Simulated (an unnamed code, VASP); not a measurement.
# ZrAl3B3N in VASP and in the unnamed code

INCAR

```
PREC     = Accurate       # precision mode
ENCUT    = 600            # plane-wave cutoff, eV
EDIFF    = 1E-6           # SCF threshold, eV
ISMEAR   = 0              # smearing method
SIGMA    = 0.15           # smearing width, eV
LREAL    = False          # projectors in reciprocal space
LASPH    = True           # aspherical terms in the spheres
NELM     = 60             # most SCF steps
ALGO     = Normal         # electronic algorithm
ISIF     = 3              # what is computed and relaxed
LWAVE    = False          # write WAVECAR
LCHARG   = False          # write CHGCAR
GGA      = PE             # functional
IBRION   = 2              # ionic algorithm
NSW      = 36             # ionic steps
EDIFFG   = -0.08          # ionic threshold
```

File KPOINTS:

```
Automatic mesh
0
Gamma
  3 3 3
```

POSCAR

```
ZrAl3B3N
1.0
    3.3950000000      1.9601041600      2.7700000000
   -3.3950000000      1.9601041600      2.7700000000
    0.0000000000     -3.9202083300      2.7700000000
Zr Al B N
1 3 3 1
Direct
    0.0000000000      0.0000000000      0.0000000000
    0.5000000000      0.5000000000      0.0000000000
    0.0000000000      0.5000000000      0.5000000000
    0.5000000000      0.0000000000      0.5000000000
    0.7500000000      0.7500000000      0.2500000000
    0.2500000000      0.7500000000      0.7500000000
    0.7500000000      0.2500000000      0.7500000000
    0.2500000000      0.2500000000      0.2500000000
```

Input for the unnamed code:

```yaml
crystal:
  lattice:
    - [3.395, 1.96010416, 2.77]
    - [-3.395, 1.96010416, 2.77]
    - [0.0, -3.92020833, 2.77]
  atoms:
    - { symbol: Zr, position: [0.0, 0.0, 0.0] }
    - { symbol: Al, position: [0.5, 0.5, 0.0] }
    - { symbol: Al, position: [0.0, 0.5, 0.5] }
    - { symbol: Al, position: [0.5, 0.0, 0.5] }
    - { symbol: B, position: [0.75, 0.75, 0.25] }
    - { symbol: B, position: [0.25, 0.75, 0.75] }
    - { symbol: B, position: [0.75, 0.25, 0.75] }
    - { symbol: "N", position: [0.25, 0.25, 0.25] }
basis:
  ecutwfc: 420
kpoints:
  mp_grid: { grid: [3, 3, 3] }
hamiltonian:
  xc: pbe
scf:
  occupations: { method: gaussian, width: 0.15 }
  lower_state_search: "off"
output:
  forces: true
  stress: true
  eigenvalues: true
relax:
  adjacent_minimum: "off"
  f_tol: 0.08
  max_steps: 16
  cell: { stress_tol: 0.8 }
```

Alike in both runs: task relaxation of cell and atoms; functional PBE; k mesh 3 × 3 × 3; occupations gaussian, width 0.15 eV; no spin polarisation.

|  | VASP | unnamed code |
| --- | --- | --- |
| version | VASP 6.6.1 | unnamed code |
| potentials or method | VASP PAW PBE potentials, release 64 (Zr_sv, Al, B, N) | scalar-relativistic, plane waves, PAW |
| plane-wave cutoff (eV) | 600 | 420 |
| valence electrons in the cell | 35 | 35 |

```tsv
	VASP	unnamed code	unnamed code less VASP
gap on the k mesh at the Fermi level, each at its own relaxed structure (eV)	none	none	-
relaxed volume (Å³/atom)	13.85	12.89	-0.960
relaxed length of the cell vector where the two differ most in proportion (Å)	4.837	4.699	-0.1372
```

A gap of «none» marks a metal or a gap that the smearing closes. One of these differences is far larger than is usual between the two programs; its cause wasn't traced.

The k mesh is coarse, so the values compare programs but aren't converged.

Time and hardware:

|  | VASP | unnamed code |
| --- | --- | --- |
| wall time | not given | 61 s |
| run on | 1 core | 1 thread |
| processor | Intel Xeon 6975P-C (Granite Rapids) | Intel Xeon at 2.5 GHz (Skylake/Cascade Lake) |
| launch command | `mpirun -np 1 vasp_std > vasp.out` | `dft run input.yaml --threads 1 --pin off --max-ram 2560MiB --backend cpu --events-out ev --progress --plain --runs-dir out` |

Each time is that of a single run on a host shared with other jobs, which can slow it. The unnamed code's time covers its whole relaxation, of 11 steps. The unnamed code was a development build.
